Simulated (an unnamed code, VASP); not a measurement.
## Two plane-wave programs on ZnSiP2

File POSCAR:

```
ZnSiP2
1.0
   -2.6318571686      2.6318571686      5.1232653551
    2.6318571686     -2.6318571686      5.1232653551
    2.6318571686      2.6318571686     -5.1232653551
Zn P Si
2 4 2
Direct
    0.7500000000      0.2500000000      0.5000000000
    0.0000000000      0.0000000000      0.0000000000
    0.1423012000      0.6250000000      0.0173012000
    0.6076988000      0.1250000000      0.9826988000
    0.8750000000      0.8576988000      0.4826988000
    0.3750000000      0.3923012000      0.5173012000
    0.2500000000      0.7500000000      0.5000000000
    0.5000000000      0.5000000000      0.0000000000
```

File INCAR.step1:

```
SYSTEM = ZnSiP2
ALGO = Normal
EDIFF = 1E-5
ENCUT = 550
GGA = PE
GGA_COMPAT = .FALSE.
ISMEAR = -1
LASPH = .TRUE.
LCHARG = .FALSE.
LREAL = .FALSE.
LWAVE = .TRUE.
NBANDS = 36
NELM = 120
PREC = Accurate
SIGMA = 0.05
```

Contents of INCAR.step2:

```
SYSTEM = ZnSiP2
ALGO = Normal
EDIFF = 1E-6
ENCUT = 550
GGA_COMPAT = .FALSE.
ISIF = 2
ISMEAR = -1
ISTART = 1
LASPH = .TRUE.
LCHARG = .TRUE.
LELF = .TRUE.
LMIXTAU = .TRUE.
LREAL = .FALSE.
LVHAR = .TRUE.
LWAVE = .FALSE.
METAGGA = R2SCAN
NBANDS = 36
NELM = 120
PREC = Accurate
SIGMA = 0.05
```

KPOINTS

```
k-points
0
G
  7 7 7
  0 0 0
```

The input input.yaml:

```yaml
crystal:
  lattice:
    - [-2.6318571686, 2.6318571686, 5.1232653551]
    - [2.6318571686, -2.6318571686, 5.1232653551]
    - [2.6318571686, 2.6318571686, -5.1232653551]
  atoms:
    - { symbol: Zn, position: [0.75, 0.25, 0.5] }
    - { symbol: Zn, position: [0.0, 0.0, 0.0] }
    - { symbol: P, position: [0.1423012, 0.625, 0.0173012] }
    - { symbol: P, position: [0.6076988, 0.125, 0.9826988] }
    - { symbol: P, position: [0.875, 0.8576988, 0.4826988] }
    - { symbol: P, position: [0.375, 0.3923012, 0.5173012] }
    - { symbol: Si, position: [0.25, 0.75, 0.5] }
    - { symbol: Si, position: [0.5, 0.5, 0.0] }
hamiltonian:
  xc: r2scan
  pseudopotentials: { kind: paw }
kpoints:
  mp_grid: { grid: [7, 7, 7] }
scf:
  occupations: { method: fermi_dirac, width: 0.05 }
output:
  forces: true
  stress: true
  eigenvalues: true
```

Alike in both runs: task single point; functional r2SCAN; k mesh 7 × 7 × 7; occupations fermi-dirac, width 0.05 eV; no spin polarisation.

|  | VASP | unnamed code |
| --- | --- | --- |
| version | VASP 6.6.1 | unnamed code |
| potentials or method | VASP PAW PBE potentials, release 64 (Zn, P, Si) | unnamed-code PAW |
| plane-wave cutoff (eV) | 550 | 500 |
| valence electrons in the cell | 52 | 52 |

The unnamed code gave:

```
gap on the k mesh at the Fermi level (eV)                     : 1.43
least direct gap on the mesh (eV)                             : 1.43
pressure (GPa)                                                : 7.1
traceless stress, the component that is largest in VASP (GPa) : -0.04
rms of the force components (eV/Å)                            : 0.084
```

Question: What did VASP give for the same quantities?

Answer: gap on the k mesh at the Fermi level (eV): 1.44; least direct gap on the mesh (eV): 1.44; pressure (GPa): 6.8; traceless stress, the component that is largest in VASP (GPa): -0.06; rms of the force components (eV/Å): 0.065.

VASP's potentials were made for PBE, not for r2SCAN. Atom by atom the forces differ by 0.019 eV/Å (rms over components). With one functional, cell and mesh, what is left measures potentials, basis and numerics.

Noted on the unnamed code's run: odd divisions of the mesh miss points on the zone boundary, where band edges often lie, so the gap on the mesh can be too wide.

Run times:

|  | VASP | unnamed code |
| --- | --- | --- |
| wall time | not given | 12 s |
| run on | 1 core | 4 threads |
| processor | Intel Xeon 6975P-C (Granite Rapids) | AMD EPYC 7R43 (Zen 3) |
| launch command | `mpirun -np 1 vasp_std > vasp.out` | `dft run input.yaml --threads 4 --pin off --max-ram 11264MiB --backend cpu --events-out ev --progress --plain --runs-dir out` |

Each run was timed once on a shared host, so it is rough. A time includes anything else that the run computed. The unnamed code was a development build.
